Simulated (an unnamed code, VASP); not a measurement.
# Ni: VASP beside the unnamed code

```
Ni
1.0
     0.00000    1.71246    1.71246
     1.71246    0.00000    1.71246
     1.71246    1.71246    0.00000
Ni
1
Direct
  0.00000 0.00000 0.00000
```

Alike in both runs: task single point; functional LDA; k mesh 16 × 16 × 16; occupations fermi-dirac, width 0.2 eV; collinear spin.

```csv
,VASP,unnamed code
version,VASP 6.6.1,unnamed code
potentials or method,"VASP PAW LDA potentials, release 64 (Ni), cutoff 520 eV","plane waves (420 eV) with PAW, scalar-relativistic"
valence electrons in the cell,10,18
```

```tsv
	VASP	unnamed code	unnamed code less VASP
pressure (GPa)	0.4	0.6	+0.24
net moment per atom (μB)	0.07	0.30	+0.224
size of the moment on the site where the two differ most (μB)	0.07	0.31	+0.236
```

The net moments are unlike, so the other rows may belong to different states. LDA's correlation is that of Perdew and Zunger in VASP and of Perdew and Wang (1992) in the unnamed code. Site moments also hang on the region over which each program counts them. VASP's potentials hold 10 valence electrons a cell and the unnamed code's 18, so a difference there can come from the potentials and not from the codes.

How long it took:

- unnamed code: 3.6 s of wall time on 2 threads of an Arm Neoverse V2, started by `dft run input.yaml --threads 2 --pin off --max-ram 5120MiB --backend cpu --events-out ev --progress --plain --runs-dir out`.

Each time is that of a single run on a shared host, so it is rough. A run may also have computed things that aren't shown. The unnamed code was a development build. These times show the scale of the cost.
